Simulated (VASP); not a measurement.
V: electric field gradients with LDA

V:

```
V
1.0
    -1.49887    1.49887    1.49887
     1.49887   -1.49887    1.49887
     1.49887    1.49887   -1.49887
V
1
Direct
  0.00000 0.00000 0.00000
```

```
Program                : VASP 6.6.1
Task                   : electric field gradients
Functional             : LDA
Potentials or basis    : VASP PAW LDA potentials, release 64 (V_sv)
Cutoff                 : 520 eV
k mesh                 : 16 × 16 × 16
Occupations            : fermi-dirac, width 0.05 eV
Spin                   : collinear spin, ferromagnetic start
Starting moments       : [1.5] μB
Dipole correction      : no
Further INCAR settings : ALGO = Normal; EDIFF = 1e-08; NBANDS = 16
```

The pressure is -12.7 GPa and the net moment is 0.00 μB per cell. The largest electric field gradient by atom is under 0.05 V/Å² on every atom and the valence electrons inside the program's atomic spheres are V 11.68.

Levels at points of the mesh, in eV from the Fermi level:
Spin up:
```csv
k point,band 4,band 5,band 6,band 7,band 8,band 9
"(0.00, 0.00, 0.00)",-36.67,-6.52,0.38,0.38,0.38,2.38
"(0.50, 0.00, 0.00)",-36.67,-3.18,-1.16,1.74,2.38,2.73
"(0.50, 0.50, 0.50)",-37.30,-3.02,-3.02,3.72,3.72,3.72
```
Spin down:
```tsv
k point	band 3	band 4	band 5	band 6	band 7	band 8	band 9	band 10
(0.00, 0.00, 0.00)	-36.67	-36.67	-6.52	0.38	0.38	0.38	2.38	2.38
(0.50, 0.00, 0.00)	-36.96	-36.67	-3.18	-1.16	1.74	2.38	2.73	4.12
(0.50, 0.50, 0.50)	-37.30	-37.30	-3.02	-3.02	3.72	3.72	3.72	10.21
```

It took 88 s on 1 thread of Intel Xeon 8259CL (shared host), peak memory 0.16 GiB.

Caveat: the cell stands under tension; the moments typed at the start vanished in this run.
